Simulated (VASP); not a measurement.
**MgGe63 (a cell with a defect): single point with PBEsol**

The system is MgGe63 (a cell with a defect).

```xyz
64
Lattice="11.3512 0.0000 0.0000 0.0000 11.3512 0.0000 0.0000 0.0000 11.3512" Properties=species:S:1:pos:R:3 pbc="T T T"
Ge    0.0055    0.0018    0.0037
Ge   11.3454   11.3417    5.6835
Ge   11.3456    5.6866   11.3416
Ge   11.3420    5.6703    5.6722
Ge    5.6877   11.3448   11.3398
Ge    5.6734   11.3388    5.6713
Ge    5.6737    5.6707   11.3405
Ge    1.4321    1.4306    1.4292
Ge    1.4055    1.4026    7.0859
Ge    1.4070    7.0818    1.4089
Ge    1.4266    7.0896    7.0881
Ge    7.0843    1.4044    1.4071
Ge    7.0911    1.4258    7.0875
Ge    7.0916    7.0898    1.4232
Ge    7.0764    7.0736    7.0781
Ge    2.8564    2.8539    0.0188
Ge    2.8420    2.8382    5.7331
Ge    2.8385    8.5075    0.0010
Ge    2.8104    8.5310    5.6370
Ge    8.5124    2.8352    0.0009
Ge    8.5357    2.8067    5.6372
Ge    8.5071    8.5041   11.3380
Ge    8.5005    8.4967    5.7072
Ge    4.2752    4.2738    1.4563
Ge    4.2417    4.2440    7.1569
Ge    4.2620    9.9642    1.3970
Ge    4.2531    9.9149    7.0955
Ge    9.9623    4.2628    1.3985
Ge    9.9158    4.2514    7.0961
Ge    9.9274    9.9267    1.4160
Ge    9.9258    9.9267    7.0725
Ge    2.8561    0.0196    2.8520
Ge    2.8411    0.0010    8.5132
Ge    2.8473    5.7336    2.8466
Ge    2.8099    5.6387    8.5306
Ge    8.5138    0.0016    2.8397
Ge    8.5059   11.3410    8.5025
Ge    8.5339    5.6394    2.8066
Ge    8.5033    5.7074    8.5027
Ge    4.2759    1.4545    4.2736
Ge    4.2661    1.4060    9.9590
Ge    4.2502    7.1677    4.2403
Ge    4.2543    7.0943    9.9147
Ge    9.9680    1.4040    4.2595
Ge    9.9296    1.4143    9.9270
Ge    9.9173    7.0943    4.2523
Ge    9.9314    7.0787    9.9241
Ge    0.0221    2.8569    2.8505
Ge    0.0022    2.8385    8.5119
Ge    0.0017    8.5114    2.8388
Ge   11.3421    8.5074    8.5004
Ge    5.7349    2.8437    2.8437
Ge    5.6413    2.8126    8.5271
Ge    5.6419    8.5367    2.8026
Ge    5.7088    8.5013    8.5008
Ge    1.4582    4.2729    4.2748
Ge    1.4050    4.2619    9.9620
Ge    1.4059    9.9615    4.2606
Ge    1.4182    9.9255    9.9278
Ge    7.1672    4.2430    4.2430
Ge    7.0983    4.2512    9.9156
Ge    7.0984    9.9145    4.2522
Ge    7.0791    9.9272    9.9251
Mg    5.6283    5.6266    5.6230
```

```
Program             : VASP 6.6.1
Task                : single point
Functional          : PBEsol
Potentials or basis : VASP PAW PBE potentials, release 64 (Ge_d, Mg)
Cutoff              : 520 eV
k mesh              : 1 × 1 × 1, shifted
Occupations         : fermi-dirac, width 0.05 eV
Spin                : no spin polarisation
```

| Item | Value |
| --- | --- |
| Largest force | 0.150 eV/Å |

Forces on the atoms (eV/Å):
```
Ge   0.008  0.010  0.011
Ge   0.015  0.018 -0.015
Ge   0.016 -0.017  0.018
Ge   0.019  0.024  0.025
Ge  -0.016  0.016  0.018
Ge   0.027  0.025  0.027
Ge   0.024  0.023  0.018
Ge  -0.021 -0.024 -0.024
Ge  -0.004 -0.002 -0.010
Ge  -0.002 -0.010 -0.006
Ge  -0.012 -0.019 -0.018
Ge  -0.007 -0.002 -0.005
Ge  -0.020 -0.017 -0.021
Ge  -0.018 -0.016 -0.014
Ge   0.008  0.009  0.011
Ge   0.016  0.014  0.005
Ge   0.008  0.009  0.048
Ge   0.028  0.031  0.015
Ge   0.061  0.038  0.041
Ge   0.026  0.026  0.011
Ge   0.037  0.056  0.037
Ge   0.010  0.012  0.028
Ge   0.014  0.018  0.002
Ge  -0.030 -0.029 -0.024
Ge  -0.079 -0.083 -0.081
Ge  -0.016 -0.047 -0.017
Ge  -0.028 -0.021 -0.031
Ge  -0.038 -0.018 -0.013
Ge  -0.017 -0.023 -0.031
Ge  -0.010 -0.014 -0.008
Ge   0.025  0.025  0.011
Ge   0.014  0.006  0.016
Ge   0.024  0.009  0.026
Ge   0.003  0.049  0.000
Ge   0.053  0.034  0.036
Ge   0.030  0.013  0.023
Ge   0.015  0.026  0.011
Ge   0.039  0.033  0.054
Ge   0.014  0.003  0.010
Ge  -0.031 -0.024 -0.033
Ge  -0.018 -0.019 -0.041
Ge  -0.088 -0.092 -0.079
Ge  -0.023 -0.030 -0.021
Ge  -0.049 -0.024 -0.016
Ge  -0.017 -0.008 -0.016
Ge  -0.021 -0.032 -0.027
Ge   0.022  0.005  0.026
Ge   0.004  0.016  0.014
Ge   0.015  0.024  0.028
Ge   0.015  0.028  0.023
Ge   0.029  0.010  0.015
Ge   0.049  0.005  0.007
Ge   0.029  0.050  0.040
Ge   0.035  0.037  0.056
Ge   0.001  0.009  0.013
Ge  -0.025 -0.029 -0.034
Ge  -0.021 -0.017 -0.046
Ge  -0.025 -0.040 -0.021
Ge  -0.008 -0.012 -0.021
Ge  -0.091 -0.083 -0.085
Ge  -0.033 -0.022 -0.020
Ge  -0.033 -0.020 -0.028
Ge   0.007  0.023  0.025
Mg   0.058  0.057  0.057
```

Levels at points of the mesh, in eV from the Fermi level:
```
           k point  band 439  band 440  band 441  band 442  band 443  band 444  band 445  band 446  band 447  band 448
(0.25, 0.25, 0.25)     -1.04     -0.75     -0.74     -0.22     -0.22      0.17      0.70      0.70      0.75      0.90
```

Run time: 8.6 min on 1 × NVIDIA H100 80GB with 1 thread of AMD EPYC 7R13 Processor (Zen 3), on a shared host, peak memory 2.9 GiB.

Caveat: the cell carries a net charge on a neutralising background, which shifts energy and pressure; the cell is charged against a uniform background, so pressure and absolute levels hang on convention; the PAW data sets were made with another functional, which shifts forces and pressure a little.
